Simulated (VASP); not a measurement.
# WSe2 in VASP: single point with LDA

Aim: the single point of WSe2 with LDA.

Everything below comes from runs of VASP 6.6.1. Logs are shortened: lines on timing, memory, paths and dates and some standing lists are left out, and cuts for length are marked.

## 1. The cell of the first run

The cell holds a slab with vacuum, 3 atoms: a = 3.254 Å, b = 3.254 Å, c = 25.960 Å, α = 90.00°, β = 90.00°, γ = 120.00°.

## 2. Single point, LDA

Contents of INCAR:

```
SYSTEM = WSe2
PREC = Accurate ; ENCUT = 400
EDIFF = 1E-6 ; ISMEAR = 0
SIGMA = 0.04 ; LREAL = .False.
LASPH = .True. ; NELM = 120
ALGO = Normal ; ISIF = 2
LWAVE = .False. ; LCHARG = .False.
LDIPOL = .True. ; IDIPOL = 3
DIPOL = 0.5 0.5 0.361 ; GGA = CA
NBANDS = 20 ; GGA_COMPAT = .False.
NELMDL = -8
```

Contents of KPOINTS:

```
Automatic mesh
0
Gamma
  12 12 1
  0 0 0
```

Contents of POSCAR:

```
WSe2
1.0
    3.2537080388      0.0000000000      0.0000000000
   -1.6268540194      2.8177938181      0.0000000000
    0.0000000000      0.0000000000     25.9600000000
Se W
2 1
Direct
    0.6666666667      0.3333333333      0.2970965487
    0.6666666667      0.3333333333      0.4251247670
    0.3333333333      0.6666666667      0.3611402153
```

Potentials or basis: VASP PAW LDA potentials, release 64 (Se, W_sv).

On the command line:

```bash
cat potpaw_LDA.64/Se/POTCAR potpaw_LDA.64/W_sv/POTCAR > POTCAR
mpirun -np 1 vasp_std > vasp.out
```

OUTCAR:

```text
SYSTEM = WSe2
   PREC = Accurate
   ENCUT = 400
   EDIFF = 1E-6
   ISMEAR = 0
   LREAL = .False.
   LASPH = .True.
   NELM = 120
   ISIF = 2
   GGA = CA
   NELMDL = -8

 ion  position               nearest neighbor table
   1  0.667  0.333  0.297-   3 2.51   3 2.51   3 2.51
   2  0.667  0.333  0.425-   3 2.51   3 2.51   3 2.51
   3  0.333  0.667  0.361-   2 2.51   2 2.51   2 2.51   1 2.51   1 2.51   1 2.51

  LATTYP: Found a hexagonal cell.
 ALAT       =     3.2537080388
 C/A-ratio  =     7.9785892558

  Lattice vectors:

 A1 = (   3.2537080388,   0.0000000000,   0.0000000000)
 A2 = (  -1.6268540194,   2.8177938181,   0.0000000000)
 A3 = (   0.0000000000,   0.0000000000,  25.9600000000)

Analysis of symmetry for initial positions (statically):
=====================================================================
 Subroutine PRICEL returns:
 Original cell was already a primitive cell.

 Routine SETGRP: Setting up the symmetry group for a
 hexagonal supercell.

 Subroutine GETGRP returns: Found  6 space group operations
 (whereof  6 operations were pure point group operations)
 out of a pool of 24 trial point group operations.

The static configuration has the point symmetry C_3v.

Analysis of symmetry for dynamics (positions and initial velocities):
=====================================================================
 Subroutine PRICEL returns:
 Original cell was already a primitive cell.

 Routine SETGRP: Setting up the symmetry group for a
 hexagonal supercell.

 Subroutine GETGRP returns: Found  6 space group operations
 (whereof  6 operations were pure point group operations)
 out of a pool of 24 trial point group operations.

The dynamic configuration has the point symmetry C_3v.

 Subroutine INISYM returns: Found  6 space group operations
 (whereof  6 operations are pure point group operations),
 and found     1 'primitive' translations

----------------------------------------------------------------------------------------

                                     Primitive cell

  volume of cell :     238.0085

  direct lattice vectors                    reciprocal lattice vectors
     3.253708039  0.000000000  0.000000000     0.307341651  0.177443785  0.000000000
    -1.626854019  2.817793818  0.000000000     0.000000000  0.354887570  0.000000000
     0.000000000  0.000000000 25.960000000     0.000000000  0.000000000  0.038520801

  length of vectors
[... 75 lines left out ...]
   LASPH  =      T    aspherical Exc in radial PAW
   ENCUT  =  400.0 eV  29.40 Ry    5.42 a.u.   5.31  5.31 42.33*2*pi/ulx,y,z
   NELM   =    120;   NELMIN=  2; NELMDL= -8     # of ELM steps
   EDIFF  = 0.1E-05   stopping-criterion for ELM
   LREAL  =      F    real-space projection
[... 7 lines left out ...]
   TEBEG  =    0.0;   TEEND  =   0.0 temperature during run
   PSTRESS=    0.0 pullay stress
   NELECT =      26.0000    total number of electrons
   NUPDOWN=      -1.0000    fix difference up-down
   EMIN   =  10.00;   EMAX   =-10.00  energy-range for DOS
   EFERMI =   0.00;   METHOD = LEGACY
   ISMEAR =     0;   SIGMA  =   0.04  broadening in eV -4-tet -1-fermi 0-gaus
   EFERMI_NEDOS =   21; number of points for ismear=-14 and -15
   IALGO  =     38    algorithm
   IMIX   =      4    mixing-type and parameters
     AMIX     =   0.40;   BMIX     =  1.00
     AMIX_MAG =   1.60;   BMIX_MAG =  1.00
  volume/ion in A,a.u.               =      79.34       535.39
  Fermi-wavevector in a.u.,A,eV,Ry     =   0.782591  1.478883  8.332880  0.612449
  Thomas-Fermi vector in A             =   1.886346
   LORBIT       =      0    0 simple, 1 ext, 2 COOP (PROOUT), +10 PAW based schemes
   GGA     = CA    functional components
   LHFCALC =     F    Hartree Fock is set to
   AEXX    =    0.0000 exact exchange contribution
   IVDW    =     0    specifies the selected vdW correction
   LEPSILON=     F    determine dielectric tensor
   LRPA    =     F    only Hartree local field effects (RPA)
 non-spin polarized calculation
 Gauss-broadening in eV      SIGMA  =   0.04
  energy-cutoff  :      400.00
  volume of cell :      238.01
 maximum number of plane-waves:      4357
 NGX is ok and might be reduce to    24
   NGX = 11   NGY = 11   NGZ = 85

 dipolmoment           0.000000      0.000000     -0.000001 electrons x Angstroem

 number of electron      25.9999997 magnetization

 dipolmoment           0.000000      0.000000      0.000079 electrons x Angstroem

 Free energy of the ion-electron system (eV)
  ---------------------------------------------------
  ext. energy  EPLUGINS =         0.00000000
  ---------------------------------------------------
  free energy    TOTEN  =       -24.12361294 eV

  energy without entropy =      -24.12361294  energy(sigma->0) =      -24.12361294

 E-fermi :  -2.2791     XC(G=0):  -3.1883

 val. band max:       -2.5013690156   @ k =   0.3333   0.3333   0.0000
 cond. band min:      -0.7902598359   @ k =   0.1667   0.1667   0.0000
 fundamental gap:      1.7111091798
 Fermi energy:        -2.2790516729

 k-point     1 :       0.0000    0.0000    0.0000
  band No.  band energies     occupation
      1     -75.9840      2.00000
      2     -40.5299      2.00000
      3     -40.3586      2.00000
      4     -40.3586      2.00000
      5     -17.4567      2.00000
      6     -16.1166      2.00000
[... 426 lines left out ...]
     19       4.1216      0.00000
     20       6.1919      0.00000

------------------------ aborting loop because EDIFF is reached ----------------------------------------

 vacuum level on the upper side and lower side of the slab       (xc-potential included)        -0.008        -0.009

  FORCE on cell =-STRESS in cart. coord.  units (eV):
  Direction    XX          YY          ZZ          XY          YZ          ZX
  --------------------------------------------------------------------------------------
  -------------------------------------------------------------------------------------
  Total        0.0807408      0.0807408      0.3575292      0.0000000      0.0000000      0.0000000
  in kB        0.5435148      0.5435148      2.4067427      0.0000000      0.0000000      0.0000000
  external PRESSURE =       1.1645908 kB  Pullay stress =       0.0000000 kB

 VOLUME and BASIS-vectors are now :
 -----------------------------------------------------------------------------
  energy-cutoff  :      400.00
  volume of cell :      238.01
      direct lattice vectors                 reciprocal lattice vectors
     3.253708039  0.000000000  0.000000000     0.307341651  0.177443785  0.000000000
    -1.626854019  2.817793818  0.000000000     0.000000000  0.354887570  0.000000000
     0.000000000  0.000000000 25.960000000     0.000000000  0.000000000  0.038520801

 POSITION                                       TOTAL-FORCE (eV/Angst)
 -----------------------------------------------------------------------------------
      1.62685      0.93926      7.71263        -0.000000      0.000000     -0.103495
      1.62685      0.93926     11.03624         0.000000     -0.000000      0.127145
     -0.00000      1.87853      9.37520        -0.000000      0.000000     -0.023650
 -----------------------------------------------------------------------------------
    total drift:                               -0.000000      0.000000     -0.000004

  FREE ENERGIE OF THE ION-ELECTRON SYSTEM (eV)
  ---------------------------------------------------
  free  energy   TOTEN  =       -24.1236129364 eV

  energy  without entropy=      -24.1236129364  energy(sigma->0) =      -24.12361294

 vacuum level on the upper side and lower side of the slab         2.874         2.873
```

Run time: 96 s. Hardware: 1 thread of Intel Xeon 8481C, shared host; peak memory 0.27 GiB.

What came out:

```yaml
Free_energy: -24.1236 eV
Largest_force: 0.127 eV/Å
Band_gap_on_the_k_mesh: 1.71 eV (least direct gap 1.72 eV)
```

Forces on the atoms (eV/Å):
```
Se   0.000  0.000 -0.103
Se   0.000  0.000  0.127
W    0.000  0.000 -0.024
```

Levels at points of the mesh, in eV from the valence-band top:
| k point | band 11 | band 12 | band 13 | band 14 | band 15 | band 16 |
| --- | --- | --- | --- | --- | --- | --- |
| (0.00, 0.00, 0.00) | -1.18 | -1.18 | -0.41 | 3.13 | 3.13 | 3.35 |
| (0.50, 0.00, 0.00) | -2.15 | -0.98 | -0.80 | 2.56 | 2.90 | 3.81 |

Caveat: spin-orbit coupling is left out, which moves the levels of the heavy elements.
